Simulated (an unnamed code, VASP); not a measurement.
# Fe: VASP beside the unnamed code

File INCAR:

```
SYSTEM = Fe
  PREC = Accurate
  ENCUT = 600
  EDIFF = 1E-6
  ISMEAR = -1
  SIGMA = 0.05
  LREAL = .FALSE.
  LASPH = .TRUE.
  NELM = 200
  ALGO = Normal
  ISIF = 2
  LWAVE = .FALSE.
  LCHARG = .FALSE.
  ISPIN = 2
  MAGMOM = 2.14 -2.14
  LORBIT = 11
  LMAXMIX = 4
  GGA = PE
  NBANDS = 19
  GGA_COMPAT = .FALSE.
```

File KPOINTS:

```
regular mesh
0
G
  13 13 13
  0 0 0
```

Contents of POSCAR:

```
Fe
1.0
    0.0000000000      2.3405783155      2.3405783155
    2.3405783155      0.0000000000      2.3405783155
    2.3405783155      2.3405783155      0.0000000000
Fe
2
Direct
    0.0000000000      0.0000000000      0.0000000000
    0.5000000000      0.5000000000      0.5000000000
```

Input for the unnamed code:

```yaml
crystal:
  lattice:
    - [0.0, 2.3405783155, 2.3405783155]
    - [2.3405783155, 0.0, 2.3405783155]
    - [2.3405783155, 2.3405783155, 0.0]
  atoms:
    - { symbol: Fe, position: [0.0, 0.0, 0.0], spin: 2.14 }
    - { symbol: Fe, position: [0.5, 0.5, 0.5], spin: -2.14 }
hamiltonian:
  xc: pbe
  pseudopotentials:
    kind: paw
    paw:
      Fe: "pseudopotentials/Fe.paw"
basis:
  ecutwfc: 420
  fft_grid_basis: typed
kpoints:
  mp_grid: { grid: [13, 13, 13], shift: [0, 0, 0] }
magnetization:
  spin_polarized: true
scf:
  occupations: { method: fermi_dirac, width: 0.05 }
  lower_state_search: "off"
output:
  stress: true
```

Alike in both runs: task single point; functional PBE; k mesh 13 × 13 × 13; occupations fermi-dirac, width 0.05 eV; collinear spin.

|  | VASP | unnamed code |
| --- | --- | --- |
| version | VASP 6.6.1 | unnamed code |
| potentials or method | VASP PAW PBE potentials, release 64 (Fe) | plane waves (420 eV) with PAW, scalar-relativistic |
| plane-wave cutoff (eV) | 600 | 420 |
| valence electrons in the cell | 16 | 32 |

The unnamed code gave:

- pressure (GPa): 3.5
- net moment per atom (μB): 0.00
- size of the moment on the site where the two differ most (μB): 1.96

Task: What did VASP give for the same quantities?

Result: Pressure (GPa): 2.5; net moment per atom (μB): 0.00; size of the moment on the site where the two differ most (μB): 2.03.

Site moments also hang on the region over which each program counts them. The functional is the same, so the differences come from potentials, cutoffs and numerics. VASP's potentials hold 16 valence electrons a cell and the unnamed code's 32, so a difference there can come from the potentials and not from the codes.

How long it took:

- unnamed code: 7.1 s of wall time on 1 thread of an Intel Xeon Platinum 8259CL (Skylake/Cascade Lake), started by `dft run input.yaml --threads 1 --pin off --max-ram 3584MiB --backend cpu --events-out ev --progress --plain --runs-dir out`.

Each time is that of a single run on a host shared with other jobs, which can slow it. A time includes anything else that the run computed. The unnamed code was a development build.
